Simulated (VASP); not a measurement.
A run of VASP 6.6.1 is set up as follows.

The input INCAR:

```
SYSTEM = Ti3AlB3
PREC = Accurate ; ENCUT = 500
EDIFF = 1E-6 ; ISMEAR = 0
SIGMA = 0.2 ; LREAL = .False.
LASPH = .True. ; NELM = 120
ALGO = Normal ; ISIF = 2
LWAVE = .False. ; LCHARG = .False.
GGA = PE ; NBANDS = 33
GGA_COMPAT = .False.
```

The input KPOINTS:

```
regular mesh
0
Gamma
  5 5 2
  0 0 0
```

File POSCAR:

```
Ti3AlB3
1.0
    3.1768535304      0.0000000000      0.0000000000
    0.0000000000      3.1799487921      0.0000000000
    0.0000000000      0.0000000000      8.7079818694
Ti Al B
3 1 3
Direct
    0.0000000000      0.0000000000      0.0000000000
    0.5000000000      0.5000000000      0.2587577333
    0.5000000000      0.5000000000      0.7412422667
    0.0000000000      0.0000000000      0.5000000000
    0.5000000000      0.5000000000      0.0000000000
    0.0000000000      0.0000000000      0.2616917195
    0.0000000000      0.0000000000      0.7383082805
```

Potentials or basis: VASP PAW PBE potentials, release 64 (Ti_sv, Al, B).

The run is started by

```bash
$ cat potpaw_PBE.64/Ti_sv/POTCAR potpaw_PBE.64/Al/POTCAR potpaw_PBE.64/B/POTCAR > POTCAR
$ mpirun -np 1 vasp_std > vasp.out
```

(1) Predict the band gap on the k mesh.

(2) What does it give for the pressure?

(3) Estimate the largest force.

Results:

(1) zero (bands 24 and 25 overlap by 2.25 eV).

(2) 0.0 GPa.

(3) 0.020 eV/Å.

Caveat: the k points lie up to 0.40 Å⁻¹ apart, too coarse for converged energies and pressures of a metal.

Run time: the PBE single point behind this (7 atoms in its input) took 23 s (wall time) on one MPI rank of Intel Xeon 6975P-C (Granite Rapids). The host was shared, so the time is rough.
